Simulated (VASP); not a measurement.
# Bi (P6_3/mmc) in VASP: single point with PBEsol

Aim: the single point of Bi with PBEsol.

Everything below comes from runs of VASP 6.6.1. Logs are shortened: lines on timing, memory, paths and dates and some standing lists are left out, and cuts for length are marked.

## (1) The cell of the first run

It takes space group P6_3/mmc (No. 194, hexagonal). Conventional cell: a = 6.271 Å, b = 6.271 Å, c = 10.179 Å, α = 90.00°, β = 90.00°, γ = 120.00°.

This isn't the form of Bi at room conditions, which is rhombohedral.

## (2) Single point, PBEsol (N replaced by Bi, lengths x 1.651, strained)

INCAR reads:

```
SYSTEM = Bi
ALGO = Normal
EDIFF = 1E-7
ENCUT = 520
GGA = PS
ISIF = 2
ISMEAR = 0
LASPH = .True.
LCHARG = .False.
LREAL = .False.
LWAVE = .False.
NBANDS = 22
NELM = 80
PREC = Accurate
SIGMA = 0.1
```

KPOINTS reads:

```
k-points
0
Gamma
  9 9 4
  0 0 0
```

POSCAR reads:

```
Bi
1.0
    6.2714783169      0.0000000000      0.0000000000
   -3.1357391585      5.4312595418      0.0000000000
    0.0000000000      0.0000000000     10.1788345262
Bi
2
Direct
    0.3333333333      0.6666666667      0.2500000000
    0.6666666667      0.3333333333      0.7500000000
```

Potentials or basis: VASP PAW PBE potentials, release 64 (Bi_d).

On the command line:

```sh
cat potpaw_PBE.64/Bi_d/POTCAR > POTCAR
mpirun -np 1 vasp_std > vasp.out
```

OUTCAR:

```text
SYSTEM = Bi
   EDIFF = 1E-7
   ENCUT = 520
   GGA = PS
   ISIF = 2
   ISMEAR = 0
   LASPH = .True.
   LREAL = .False.
   NELM = 80
   PREC = Accurate

 ion  position               nearest neighbor table
   1  0.333  0.667  0.250-
   2  0.667  0.333  0.750-

  LATTYP: Found a hexagonal cell.
 ALAT       =     6.2714783169
 C/A-ratio  =     1.6230359114

  Lattice vectors:

 A1 = (   6.2714783169,   0.0000000000,   0.0000000000)
 A2 = (  -3.1357391585,   5.4312595418,   0.0000000000)
 A3 = (   0.0000000000,   0.0000000000,  10.1788345262)

Analysis of symmetry for initial positions (statically):
=====================================================================
 Subroutine PRICEL returns:
 Original cell was already a primitive cell.

 Routine SETGRP: Setting up the symmetry group for a
 hexagonal supercell.

 Subroutine GETGRP returns: Found 24 space group operations
 (whereof 12 operations were pure point group operations)
 out of a pool of 24 trial point group operations.

The static configuration has the point symmetry D_3d.
 The point group associated with its full space group is D_6h.

Analysis of symmetry for dynamics (positions and initial velocities):
=====================================================================
 Subroutine PRICEL returns:
 Original cell was already a primitive cell.

 Routine SETGRP: Setting up the symmetry group for a
 hexagonal supercell.

 Subroutine GETGRP returns: Found 24 space group operations
 (whereof 12 operations were pure point group operations)
 out of a pool of 24 trial point group operations.

The dynamic configuration has the point symmetry D_3d.
 The point group associated with its full space group is D_6h.

 Subroutine INISYM returns: Found 24 space group operations
 (whereof 12 operations are pure point group operations),
 and found     1 'primitive' translations

----------------------------------------------------------------------------------------

                                     Primitive cell

  volume of cell :     346.7117

  direct lattice vectors                    reciprocal lattice vectors
     6.271478317  0.000000000  0.000000000     0.159452038  0.092059677  0.000000000
    -3.135739158  5.431259542  0.000000000     0.000000000  0.184119354  0.000000000
     0.000000000  0.000000000 10.178834526     0.000000000  0.000000000  0.098243075

  length of vectors
     6.271478317  6.271478317 10.178834526     0.184119354  0.184119354  0.098243075

  position of ions in fractional coordinates (direct lattice)
     0.333333333  0.666666667  0.250000000
     0.666666667  0.333333333  0.750000000

  ion indices of the primitive-cell ions
   primitive index   ion index
                 1           1
                 2           2

----------------------------------------------------------------------------------------

 KPOINTS: k-points

Automatic generation of k-mesh.
 Grid dimensions read from file:
 generate k-points for:    9    9    4

 Generating k-lattice:

  Cartesian coordinates                     Fractional coordinates (reciprocal lattice)
     0.017716893  0.010228853  0.000000000     0.111111111  0.000000000  0.000000000
     0.000000000  0.020457706  0.000000000     0.000000000  0.111111111  0.000000000
     0.000000000  0.000000000  0.024560769     0.000000000  0.000000000  0.250000000

  Length of vectors
     0.020457706  0.020457706  0.024560769

  Shift w.r.t. Gamma in fractional coordinates (k-lattice)
     0.000000000  0.000000000  0.000000000

 Subroutine IBZKPT returns following result:
 ===========================================

 Found     36 irreducible k-points:

 Following reciprocal coordinates:
            Coordinates               Weight
  0.000000  0.000000  0.000000      1.000000
  0.111111  0.000000  0.000000      6.000000
  0.222222  0.000000  0.000000      6.000000
  0.333333 -0.000000  0.000000      6.000000
  0.444444  0.000000  0.000000      6.000000
  0.111111  0.111111  0.000000      6.000000
[... 16 lines left out ...]
  0.333333  0.222222  0.250000     24.000000
  0.333333  0.333333  0.250000      4.000000
 [... further k-points ...]
   k-points           NKPTS =     36   k-points in BZ     NKDIM =     36   number of bands    NBANDS=     22
   number of dos      NEDOS =    301   number of ions     NIONS =      2
   total plane-waves  NPLWV = 184320
   dimension x,y,z NGX =    48 NGY =   48 NGZ =   80
   dimension x,y,z NGXF=    96 NGYF=   96 NGZF=  160
   ions per type =               2
   NGX,Y,Z   is equivalent  to a cutoff of  12.72, 12.72, 13.07 a.u.
   NGXF,Y,Z  is equivalent  to a cutoff of  25.45, 25.45, 26.13 a.u.
 SYSTEM =  Bi
   PREC   = accura    normal or accurate (medium, high low for compatibility)
   ISTART =      0    job   : 0-new  1-cont  2-samecut
   ICHARG =      2    charge: 1-file 2-atom 10-const
   ISPIN  =      1    spin polarized calculation?
   LNONCOLLINEAR =      F non collinear calculations
   LSORBIT =      F    spin-orbit coupling
   LASPH  =      T    aspherical Exc in radial PAW
   ENCUT  =  520.0 eV  38.22 Ry    6.18 a.u.  11.66 11.66 18.93*2*pi/ulx,y,z
   NELM   =     80;   NELMIN=  2; NELMDL= -5     # of ELM steps
   EDIFF  = 0.1E-06   stopping-criterion for ELM
   LREAL  =      F    real-space projection
   EDIFFG = 0.1E-05   stopping-criterion for IOM
   NSW    =      0    number of steps for IOM
   IBRION =     -1    ionic relax: 0-MD 1-quasi-New 2-CG
   NFREE  =      0    steps in history (QN), initial steepest desc. (CG)
   ISIF   =      2    stress and relaxation
   ISYM   =      2    0-nonsym 1-usesym 2-fastsym
   POTIM  = 0.5000    time-step for ionic-motion
   TEBEG  =    0.0;   TEEND  =   0.0 temperature during run
   PSTRESS=    0.0 pullay stress
   NELECT =      30.0000    total number of electrons
   NUPDOWN=      -1.0000    fix difference up-down
   EMIN   =  10.00;   EMAX   =-10.00  energy-range for DOS
   EFERMI =   0.00;   METHOD = LEGACY
   ISMEAR =     0;   SIGMA  =   0.10  broadening in eV -4-tet -1-fermi 0-gaus
   EFERMI_NEDOS =   21; number of points for ismear=-14 and -15
   IALGO  =     38    algorithm
   IMIX   =      4    mixing-type and parameters
     AMIX     =   0.40;   BMIX     =  1.00
     AMIX_MAG =   1.60;   BMIX_MAG =  1.00
  volume/ion in A,a.u.               =     173.36      1169.86
  Fermi-wavevector in a.u.,A,eV,Ry     =   0.724090  1.368331  7.133616  0.524306
  Thomas-Fermi vector in A             =   1.814471
   LORBIT       =      0    0 simple, 1 ext, 2 COOP (PROOUT), +10 PAW based schemes
   GGA     = PS    functional components
   LHFCALC =     F    Hartree Fock is set to
   AEXX    =    0.0000 exact exchange contribution
   IVDW    =     0    specifies the selected vdW correction
   LEPSILON=     F    determine dielectric tensor
   LRPA    =     F    only Hartree local field effects (RPA)
 non-spin polarized calculation
 Gauss-broadening in eV      SIGMA  =   0.10
  energy-cutoff  :      520.00
  volume of cell :      346.71
 maximum number of plane-waves:      9386
 NGX is ok and might be reduce to    48

 number of electron      30.0000011 magnetization

 Free energy of the ion-electron system (eV)
  ---------------------------------------------------
  ext. energy  EPLUGINS =         0.00000000
  ---------------------------------------------------
  free energy    TOTEN  =        -0.92421806 eV

  energy without entropy =       -0.80409227  energy(sigma->0) =       -0.86415516

 E-fermi :  -2.5228     XC(G=0):  -4.1074

 val. band max:       -2.5241563657   @ k =   0.2222   0.0000   0.2500
 cond. band min:      -2.5191946992   @ k =   0.3333   0.1111   0.0000
 fundamental gap:      0.0049616665
 Fermi energy:        -2.5227668370

 k-point     1 :       0.0000    0.0000    0.0000
  band No.  band energies     occupation
      1     -25.1576      2.00000
      2     -25.1576      2.00000
      3     -25.1575      2.00000
      4     -25.1575      2.00000
      5     -25.1575      2.00000
      6     -25.1575      2.00000
[... 14 lines left out ...]
     21       3.1697      0.00000
     22       3.8820      0.00000

 k-point     2 :       0.1111    0.0000    0.0000
  band No.  band energies     occupation
      1     -25.1576      2.00000
      2     -25.1576      2.00000
      3     -25.1575      2.00000
      4     -25.1575      2.00000
      5     -25.1575      2.00000
      6     -25.1575      2.00000
[... 14 lines left out ...]
     21       3.0910      0.00000
     22       3.4980      0.00000

 k-point     3 :       0.2222    0.0000    0.0000
  band No.  band energies     occupation
      1     -25.1576      2.00000
      2     -25.1576      2.00000
      3     -25.1575      2.00000
      4     -25.1575      2.00000
      5     -25.1575      2.00000
      6     -25.1575      2.00000
[... 14 lines left out ...]
     21       2.8865      0.00000
     22       3.1317      0.00000

 k-point     4 :       0.3333   -0.0000    0.0000
  band No.  band energies     occupation
      1     -25.1576      2.00000
      2     -25.1576      2.00000
      3     -25.1575      2.00000
      4     -25.1575      2.00000
      5     -25.1575      2.00000
      6     -25.1575      2.00000
[... 14 lines left out ...]
     21       2.6509      0.00000
     22       3.0322      0.00000

 k-point     5 :       0.4444    0.0000    0.0000
  band No.  band energies     occupation
      1     -25.1576      2.00000
      2     -25.1576      2.00000
      3     -25.1575      2.00000
      4     -25.1575      2.00000
      5     -25.1575      2.00000
      6     -25.1575      2.00000
[... 417 lines left out ...]
 k-point    22 :       0.2222    0.2222    0.2500
  band No.  band energies     occupation
      1     -25.1576      2.00000
      2     -25.1576      2.00000
      3     -25.1575      2.00000
      4     -25.1575      2.00000
      5     -25.1575      2.00000
      6     -25.1575      2.00000
[... 14 lines left out ...]
     21       2.8338      0.00000
     22       2.9108      0.00000

 k-point    23 :       0.3333    0.2222    0.2500
  band No.  band energies     occupation
      1     -25.1576      2.00000
      2     -25.1576      2.00000
      3     -25.1575      2.00000
      4     -25.1575      2.00000
      5     -25.1575      2.00000
      6     -25.1575      2.00000
[... 14 lines left out ...]
     21       2.7230      0.00000
     22       2.8925      0.00000

 k-point    24 :       0.3333    0.3333    0.2500
  band No.  band energies     occupation
      1     -25.1576      2.00000
      2     -25.1575      2.00000
      3     -25.1575      2.00000
      4     -25.1575      2.00000
      5     -25.1575      2.00000
      6     -25.1575      2.00000
[... 14 lines left out ...]
     21       2.5707      0.00000
     22       2.7548      0.00000

 [... further k-points ...]

------------------------ aborting loop because EDIFF is reached ----------------------------------------

  FORCE on cell =-STRESS in cart. coord.  units (eV):
  Direction    XX          YY          ZZ          XY          YZ          ZX
  --------------------------------------------------------------------------------------
  -------------------------------------------------------------------------------------
  Total       -1.8032345     -1.8032345     -1.8508531      0.0000000     -0.0000000      0.0000000
  in kB       -8.3328631     -8.3328631     -8.5529118      0.0000000     -0.0000000      0.0000000
  external PRESSURE =      -8.4062126 kB  Pullay stress =       0.0000000 kB

 VOLUME and BASIS-vectors are now :
 -----------------------------------------------------------------------------
  energy-cutoff  :      520.00
  volume of cell :      346.71
      direct lattice vectors                 reciprocal lattice vectors
     6.271478317  0.000000000  0.000000000     0.159452038  0.092059677  0.000000000
    -3.135739158  5.431259542  0.000000000     0.000000000  0.184119354  0.000000000
     0.000000000  0.000000000 10.178834526     0.000000000  0.000000000  0.098243075

 POSITION                                       TOTAL-FORCE (eV/Angst)
 -----------------------------------------------------------------------------------
     -0.00000      3.62084      2.54471        -0.000000      0.000000      0.000000
      3.13574      1.81042      7.63413         0.000000     -0.000000      0.000000
 -----------------------------------------------------------------------------------
    total drift:                               -0.000000      0.000000      0.000000

  FREE ENERGIE OF THE ION-ELECTRON SYSTEM (eV)
  ---------------------------------------------------
  free  energy   TOTEN  =        -0.9242180563 eV

  energy  without entropy=       -0.8040922672  energy(sigma->0) =       -0.86415516
```

Wall time 5.6 min (1 thread of Intel Xeon Platinum 8488C (Sapphire Rapids), shared host); peak memory 0.56 GiB.

Results:

```yaml
Free_energy: -0.9242 eV
Pressure: -0.8 GPa
Band_gap_on_the_k_mesh: zero (bands 15 and 16 overlap by 0.30 eV)
```

Caveat: the cell differs from its parent crystal (N replaced by Bi, lengths x 1.651, strained); the nearest neighbours stand farther apart than a usual bond; the PAW data sets were made with another functional, which shifts forces and pressure a little; spin-orbit coupling is left out, which moves the levels of the heavy elements.
